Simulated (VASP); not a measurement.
Input of a VASP 6.6.1 run:

The input INCAR:

```
SYSTEM = AcSe
  PREC = Accurate
  ENCUT = 500
  EDIFF = 1E-6
  ISMEAR = 0
  SIGMA = 0.05
  LREAL = .FALSE.
  LASPH = .TRUE.
  NELM = 200
  ALGO = Normal
  ISIF = 2
  LWAVE = .FALSE.
  LCHARG = .FALSE.
  GGA = PS
  NBANDS = 16
  GGA_COMPAT = .FALSE.
  LMAXMIX = 6
```

The input KPOINTS:

```
Automatic mesh
0
G
  6 6 6
  0 0 0
```

The input POSCAR:

```
AcSe
1.0
    0.0000000000      3.1975839523      3.1975839523
    3.1975839523      0.0000000000      3.1975839523
    3.1975839523      3.1975839523      0.0000000000
Ac Se
1 1
Direct
    0.5000000000      0.5000000000      0.5000000000
    0.0000000000      0.0000000000      0.0000000000
```

Potentials or basis: VASP PAW PBE potentials, release 64 (Ac, Se).

Launch:

```bash
$ cat potpaw_PBE.64/Ac/POTCAR potpaw_PBE.64/Se/POTCAR > POTCAR
$ mpirun -np 1 vasp_std > vasp.out
```

(1) Predict the pressure.

(2) Estimate the band gap on the k mesh.

## Answers

(1) -4.6 GPa.

(2) zero (an odd number of electrons rules out a gap without spin polarisation).

Caveat: the cell stands under tension; the PAW data sets were made with another functional, which shifts forces and pressure a little; spin-orbit coupling is left out, which moves the levels of the heavy elements; an odd number of electrons without spin polarisation forces a metal; a magnetic or distorted state may lie lower.

Run time: the PBEsol single point behind this (2 atoms in its input) took 14 s on one MPI rank of Intel Xeon 6975P-C (Granite Rapids). The host was shared, so the time is rough.
